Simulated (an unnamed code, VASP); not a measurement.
## Two plane-wave programs on GeS3

INCAR

```
SYSTEM = GeS3
PREC = Accurate ; ENCUT = 600
EDIFF = 1E-6 ; ISMEAR = 0
SIGMA = 0.1 ; LREAL = .FALSE.
LASPH = .TRUE. ; NELM = 100
ALGO = Normal ; ISIF = 3
LWAVE = .FALSE. ; LCHARG = .FALSE.
GGA = PE ; IBRION = 2
NSW = 90 ; EDIFFG = -0.04
```

File KPOINTS:

```
Automatic mesh
0
G
  4 4 4
  0 0 0
```

Contents of POSCAR:

```
GeS3
1.0
   -2.8408257600      2.8408257600      2.8408257600
    2.8408257600     -2.8408257600      2.8408257600
    2.8408257600      2.8408257600     -2.8408257600
Ge S
1 3
Direct
    0.0000000000      0.0000000000      0.0000000000
    0.0000000000      0.5000000000      0.5000000000
    0.5000000000      0.0000000000      0.5000000000
    0.5000000000      0.5000000000      0.0000000000
```

Input for the unnamed code:

```yaml
crystal:
  lattice:
    - [-2.84082576, 2.84082576, 2.84082576]
    - [2.84082576, -2.84082576, 2.84082576]
    - [2.84082576, 2.84082576, -2.84082576]
  atoms:
    - { symbol: Ge, position: [0.0, 0.0, 0.0] }
    - { symbol: S, position: [0.0, 0.5, 0.5] }
    - { symbol: S, position: [0.5, 0.0, 0.5] }
    - { symbol: S, position: [0.5, 0.5, 0.0] }
basis:
  ecutwfc: 420
kpoints:
  mp_grid: { grid: [4, 4, 4] }
hamiltonian:
  xc: pbe
scf:
  occupations: { method: gaussian, width: 0.1 }
  lower_state_search: "off"
output:
  forces: true
  stress: true
  eigenvalues: true
relax:
  adjacent_minimum: "off"
  f_tol: 0.04
  max_steps: 70
  cell: { stress_tol: 0.4 }
```

Change from the starting cell: species swapped into the Sb3Au type (Im-3m, No. 229).

Alike in both runs: task relaxation of cell and atoms; functional PBE; k mesh 4 × 4 × 4; occupations gaussian, width 0.1 eV; no spin polarisation.

|  | VASP | unnamed code |
| --- | --- | --- |
| version | VASP 6.6.1 | unnamed code |
| potentials or method | VASP PAW PBE potentials, release 64 (Ge_d, S), cutoff 600 eV | scalar-relativistic, plane waves, PAW |
| valence electrons in the cell | 32 | 32 |

|  | VASP | unnamed code | unnamed code less VASP |
| --- | --- | --- | --- |
| gap on the k mesh at the Fermi level, each at its own relaxed structure (eV) | none | none | - |
| relaxed volume (Å³/atom) | 18.69 | 18.80 | +0.105 |
| relaxed cell length with the largest relative difference (Å) | 4.597 | 4.605 | +0.0086 |

A gap of «none» marks a metal or a gap that the smearing closes.

The k mesh is coarse, so the values compare programs but aren't converged. Noted on VASP's run: the volume moved by over 15 %.

Time and hardware:

- unnamed code: 5.6 s of wall time on 1 thread of an Arm Neoverse V2, started by `dft run input.yaml --threads 1 --pin off --max-ram 2048MiB --backend cpu --events-out ev --progress --plain --runs-dir out`.

Each run was timed once on a host shared with other jobs, which can slow it. The unnamed code's time covers its whole relaxation, of 5 steps. The unnamed code was a development build.
